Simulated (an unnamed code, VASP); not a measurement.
One calculation of SiNi2, two programs

Contents of INCAR:

```
PREC = Accurate ; ENCUT = 520
EDIFF = 1E-6 ; ISMEAR = 0
SIGMA = 0.1 ; LREAL = False
LASPH = True ; NELM = 60
ALGO = Normal ; ISIF = 2
LWAVE = False ; LCHARG = False
GGA = PS ; NBANDS = 33
```

The input KPOINTS:

```
Automatic mesh
0
Gamma
  9 9 7
```

File POSCAR:

```
SiNi2
1.0
    3.8684636528      0.0000000000      0.0000000000
   -1.9342318264      3.3501877970      0.0000000000
    0.0000000000      0.0000000000      4.9169852583
Si Ni
2 4
Direct
    0.3333333333      0.6666666667      0.7500000000
    0.6666666667      0.3333333333      0.2500000000
    0.0000000000      0.0000000000      0.0000000000
    0.0000000000      0.0000000000      0.5000000000
    0.3333333333      0.6666666667      0.2500000000
    0.6666666667      0.3333333333      0.7500000000
```

Input for the unnamed code:

```yaml
crystal:
  lattice:
    - [3.8684636528, 0.0, 0.0]
    - [-1.9342318264, 3.350187797, 0.0]
    - [0.0, 0.0, 4.9169852583]
  atoms:
    - { symbol: Si, position: [0.3333333333, 0.6666666667, 0.75] }
    - { symbol: Si, position: [0.6666666667, 0.3333333333, 0.25] }
    - { symbol: Ni, position: [0.0, 0.0, 0.0] }
    - { symbol: Ni, position: [0.0, 0.0, 0.5] }
    - { symbol: Ni, position: [0.3333333333, 0.6666666667, 0.25] }
    - { symbol: Ni, position: [0.6666666667, 0.3333333333, 0.75] }
basis:
  ecutwfc: 420
kpoints:
  mp_grid: { grid: [9, 9, 7] }
hamiltonian:
  xc: pbesol
scf:
  occupations: { method: gaussian, width: 0.1 }
output:
  forces: true
  stress: true
  eigenvalues: true
```

Alike in both runs: task single point; functional PBEsol; k mesh 9 × 9 × 7; occupations gaussian, width 0.1 eV; no spin polarisation.

```csv
,VASP,unnamed code
version,VASP 6.6.1,unnamed code
potentials or method,"VASP PAW PBE potentials, release 64 (Si, Ni)","scalar-relativistic, plane waves, PAW"
plane-wave cutoff (eV),520,420
valence electrons in the cell,48,80
```

|  | VASP | unnamed code | unnamed code less VASP |
| --- | --- | --- | --- |
| gap on the k mesh at the Fermi level (eV) | none | none | - |
| pressure (GPa) | 0.3 | 0.0 | -0.27 |
| traceless stress, the component that is largest in VASP (GPa) | -0.12 | 0.05 | +0.167 |

VASP's potentials were made for PBE, not for PBEsol. A gap of «none» marks a metal or a gap that the smearing closes. VASP's potentials hold 48 valence electrons a cell and the unnamed code's 80, so a difference there can come from the potentials and not from the codes.

How long it took:

|  | unnamed code | VASP |
| --- | --- | --- |
| wall time | 1.1 s | not given |
| run on | 4 threads | 1 core |
| processor | Intel Xeon 6975P-C (Granite Rapids) | AMD EPYC 9R45 (Zen 5) |
| launch command | `dft run input.yaml --threads 4 --pin off --max-ram 10240MiB --backend cpu --events-out ev --progress --plain --runs-dir out` | `mpirun -np 1 vasp_std > vasp.out` |

Each run was timed once on a shared host, so it is rough. A time includes anything else that the run computed. The unnamed code was a development build.
